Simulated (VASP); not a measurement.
# NaI: relaxation of cell and atoms with PBE

The system is NaI.

```
Na I
1.0
     7.50407    0.00000    0.00000
    -3.75204    6.49872    0.00000
     0.00000    0.00000    4.58204
Na I
3 3
Direct
  0.50000 0.00000 0.00000
  0.50000 0.50000 0.00000
  0.00000 0.50000 0.00000
  0.00000 0.00000 0.00000
  0.33333 0.66667 0.50000
  0.66667 0.33333 0.50000
```

| Quantity | Value |
| --- | --- |
| Program | VASP 6.6.1 |
| Task | relaxation of cell and atoms |
| Functional | PBE |
| Potentials or basis | VASP PAW PBE potentials, release 64 (Na_pv, I) |
| Cutoff | 600 eV |
| k mesh | 6 × 6 × 6 |
| Occupations | gaussian, width 0.02 eV |
| Spin | no spin polarisation |
| Dipole correction | no |
| Further INCAR settings | ALGO = Normal; EDIFF = 1e-06; IBRION = 2; EDIFFG = -0.01; NSW = 100; ISIF = 3 |

```yaml
Pressure_after_relaxing: 0.0 GPa
Band_gap_on_the_k_mesh: 1.86 eV
```

Final structure:
```
CELL_PARAMETERS angstrom
7.50407 0.00000 0.00000
-3.75204 6.49872 0.00000
0.00000 0.00000 4.58204
ATOMIC_POSITIONS crystal
Na 0.50000 0.00000 0.00000
Na 0.50000 0.50000 0.00000
Na 0.00000 0.50000 0.00000
I 0.00000 0.00000 0.00000
I 0.33333 0.66667 0.50000
I 0.66667 0.33333 0.50000
```

Levels at points of the mesh, in eV from the valence-band top:
```
           k point  band 19  band 20  band 21  band 22  band 23  band 24
(0.00, 0.00, 0.00)    -0.89    -0.89     0.00     1.86     3.99     4.50
(0.50, 0.00, 0.00)    -1.18    -1.02    -0.03     3.02     3.12     4.23
(0.00, 0.00, 0.50)    -1.11    -1.11    -1.06     3.24     3.24     4.85
(0.50, 0.00, 0.50)    -1.16    -0.96    -0.90     3.28     3.83     5.02
```

Wall time 3.4 min on 1 thread of Intel(R) Xeon(R) 6975P-C (Granite Rapids) (shared host), peak memory 0.45 GiB.

Caveat: spin-orbit coupling is left out, which moves the levels of the heavy elements. A k mesh can miss the band edges.
